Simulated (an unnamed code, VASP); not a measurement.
Ga3Sb: VASP beside the unnamed code

The input INCAR:

```
  PREC = Accurate
  ENCUT = 520
  EDIFF = 1E-6
  ISMEAR = 0
  SIGMA = 0.1
  LREAL = False
  LASPH = True
  NELM = 60
  ALGO = Fast
  ISIF = 2
  LWAVE = False
  LCHARG = True
  GGA = PS
  LELF = True
  LVHAR = True
  NBANDS = 30
```

Contents of KPOINTS:

```
regular mesh
0
Gamma
  4 4 4
```

The input POSCAR:

```
Ga3Sb
1.0
   -2.1663035178      2.2355012328      4.7837803967
    2.1768057997     -2.1594491492      4.7540546699
    2.1316198708      2.1247655022     -4.7492920627
Ga Sb
3 1
Direct
    0.7334914133      0.2470501042      0.4865546657
    0.2783381382      0.7467488515      0.5360117307
    0.5246407021      0.5064318203      0.0430161733
   -0.0078591349      0.0201597797     -0.0046949989
```

Input for the unnamed code:

```yaml
crystal:
  lattice:
    - [-2.1663035178, 2.2355012328, 4.7837803967]
    - [2.1768057997, -2.1594491492, 4.7540546699]
    - [2.1316198708, 2.1247655022, -4.7492920627]
  atoms:
    - { symbol: Ga, position: [0.7334914133, 0.2470501042, 0.4865546657] }
    - { symbol: Ga, position: [0.2783381382, 0.7467488515, 0.5360117307] }
    - { symbol: Ga, position: [0.5246407021, 0.5064318203, 0.0430161733] }
    - { symbol: Sb, position: [-0.0078591349, 0.0201597797, -0.0046949989] }
basis:
  ecutwfc: 420
kpoints:
  mp_grid: { grid: [4, 4, 4] }
hamiltonian:
  xc: pbesol
scf:
  occupations: { method: gaussian, width: 0.1 }
output:
  forces: true
  stress: true
  eigenvalues: true
```

Change from the starting cell: kmesh displaced: [4, 4, 4] Gamma-centred.

Alike in both runs: task single point; functional PBEsol; k mesh 4 × 4 × 4; occupations gaussian, width 0.1 eV; no spin polarisation.

|  | VASP | unnamed code |
| --- | --- | --- |
| version | VASP 6.6.1 | unnamed code |
| potentials or method | VASP PAW PBE potentials, release 64 (Ga_d, Sb), cutoff 520 eV | scalar-relativistic, plane waves, PAW |
| valence electrons in the cell | 44 | 54 |

|  | VASP | unnamed code | unnamed code less VASP |
| --- | --- | --- | --- |
| gap on the k mesh at the Fermi level (eV) | none | none | - |
| pressure (GPa) | -3.5 | -3.5 | -0.07 |
| traceless stress, the component that is largest in VASP (GPa) | -1.41 | -1.40 | +0.007 |
| rms of the force components (eV/Å) | 0.107 | 0.105 | -0.0019 |

VASP's potentials were made for PBE, not for PBEsol. Atom by atom the forces differ by 0.003 eV/Å (rms over components). A gap of «none» marks a metal or a gap that the smearing closes. VASP's potentials hold 44 valence electrons a cell and the unnamed code's 54, so a difference there can come from the potentials and not from the codes.

The k mesh is coarse, so the values compare programs but aren't converged. Neither program's run includes spin-orbit coupling.

Run times:

- unnamed code: 7.9 s of wall time on 1 thread of an Intel Xeon Platinum 8488C (Sapphire Rapids), started by `dft run input.yaml --threads 1 --pin off --max-ram 2560MiB --backend cpu --events-out ev --progress --plain --runs-dir out`.

Each run was timed once on a host shared with other jobs, which can slow it. A time includes anything else that the run computed. The unnamed code was a development build.
